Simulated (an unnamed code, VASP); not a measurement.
CdSe: VASP beside the unnamed code

```
Cd Se
1.0
     3.88578    0.00000    0.00000
     0.00000    3.80418    0.00000
     0.00000    0.00000    8.47576
Cd Se
2 2
Direct
  0.75000 0.00000 0.75085
  0.25000 0.00000 0.24915
  0.75000 0.50000 0.24941
  0.25000 0.50000 0.75059
```

Alike in both runs: task relaxation of cell and atoms; functional PBE; k mesh 12 × 12 × 6; occupations gaussian, width 0.1 eV; no spin polarisation.

```csv
,VASP,unnamed code
version,VASP 6.6.1,unnamed code
potentials or method,"VASP PAW PBE potentials, release 64 (Cd, Se)","scalar-relativistic, plane waves, PAW"
plane-wave cutoff (eV),600,420
valence electrons in the cell,36,72
```

```tsv
	VASP	unnamed code	unnamed code less VASP
gap on the k mesh at the Fermi level, each at its own relaxed structure (eV)	none	none	-
relaxed volume (Å³/atom)	31.44	31.32	-0.117
relaxed length of the cell vector where the two differ most in proportion (Å)	3.889	3.877	-0.0118
```

A gap of «none» marks a metal or a gap that the smearing closes. VASP's potentials hold 36 valence electrons a cell and the unnamed code's 72, so a difference there can come from the potentials and not from the codes.

Time and hardware:

|  | VASP | unnamed code |
| --- | --- | --- |
| wall time | not given | 77 s |
| run on | 1 core | 1 thread |
| processor | virtual AMD Turin | AMD EPYC 9R45 (Zen 5) |
| launch command | `mpirun -np 1 vasp_std > vasp.out` | `dft run input.yaml --threads 1 --pin off --max-ram 2560MiB --backend cpu --events-out ev --progress --plain --runs-dir out` |

Each time is that of a single run on a host shared with other jobs, which can slow it. The unnamed code's time covers its whole relaxation, of 4 steps. The unnamed code was a development build.
